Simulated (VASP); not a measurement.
# B5Ru: relaxation of cell and atoms with PBE

B5Ru:

```
B Ru
1.0
     2.90748    0.00000    0.00000
    -1.45374    2.51796    0.00000
     0.00000    0.00000    6.33154
B Ru
5 1
Direct
  0.33333 0.66667 0.71722
  0.66667 0.33333 0.71722
  0.66667 0.33333 0.28278
  0.33333 0.66667 0.28278
  0.00000 0.00000 0.50000
  0.00000 0.00000 0.00000
```

The cell was generated, and may not be a known phase.

```yaml
Program: VASP 6.6.1
Task: relaxation of cell and atoms
Functional: PBE
Potentials_or_basis: VASP PAW PBE potentials, release 64 (B, Ru_pv)
Cutoff: 500 eV
k_mesh: 12 × 12 × 6
Occupations: gaussian, width 0.1 eV
Spin: no spin polarisation
Dipole_correction: no
Further_INCAR_settings: ALGO = Normal; EDIFF = 1e-07; IBRION = 2; EDIFFG = -0.01; NSW = 100; ISIF = 3
```

| Quantity | Value |
| --- | --- |
| Relaxed volume | 7.73 Å³/atom |
| Relaxed cell | a = 2.906 Å, b = 2.906 Å, c = 6.344 Å, α = 90.00°, β = 90.00°, γ = 120.00° |
| Space group after relaxing (to 0.1 Å) | P6/mmm (No. 191) |
| Energy gained by relaxing | 0.4 meV/atom |
| Ionic steps | 6 |
| Pressure after relaxing | 0.0 GPa |
| Largest force after relaxing | 0.005 eV/Å |
| Band gap on the k mesh | zero (an odd number of electrons rules out a gap without spin polarisation) |

Forces in eV/Å, atoms in the order of the input:
```
B    0.000  0.000  0.005
B    0.000  0.000  0.005
B    0.000  0.000 -0.005
B    0.000  0.000 -0.005
B    0.000  0.000  0.000
Ru   0.000  0.000  0.000
```

Stress tensor (GPa, compression positive):
```
-0.11  0.00  0.00
 0.00 -0.11  0.00
 0.00  0.00  0.14
```

The path:
```
step  energy change (eV)  largest force (eV/Å)  pressure (GPa)  volume (Å³)
   1              0.0000                0.0885            0.35        46.35
   2             -0.0014                0.0501           -0.29        46.47
   3             -0.0016                0.0291           -0.64        46.53
   4             -0.0021                0.0068            0.18        46.36
   5             -0.0021                0.0101            0.06        46.38
   6             -0.0022                0.0048           -0.03        46.38
```

Final structure:
```
B Ru
1.0
     2.90551    0.00000    0.00000
    -1.45275    2.51624    0.00000
     0.00000    0.00000    6.34378
B Ru
5 1
Direct
  0.33333 0.66667 0.71547
  0.66667 0.33333 0.71547
  0.66667 0.33333 0.28453
  0.33333 0.66667 0.28453
  0.00000 0.00000 0.50000
  0.00000 0.00000 0.00000
```

Levels at points of the mesh, in eV from the Fermi level:
```tsv
k point	band 10	band 11	band 12	band 13	band 14	band 15	band 16	band 17	band 18
(0.00, 0.00, 0.00)	-3.21	-1.38	-1.38	-0.23	-0.23	0.20	0.20	1.57	1.57
(0.50, 0.00, 0.00)	-4.68	-4.48	-2.82	-2.69	0.44	0.54	1.38	1.38	2.98
(0.00, 0.00, 0.50)	-2.82	-1.48	-1.48	-0.78	-0.78	0.75	0.75	2.02	2.02
(0.50, 0.00, 0.50)	-5.21	-3.18	-2.14	-1.11	-0.79	-0.56	0.44	2.36	2.61
```

Run time: 4.7 min on 1 thread of AMD EPYC (Zen 3), on a shared host, peak memory 0.18 GiB.

Caveat: an odd number of electrons without spin polarisation forces a metal; a magnetic or distorted state may lie lower.
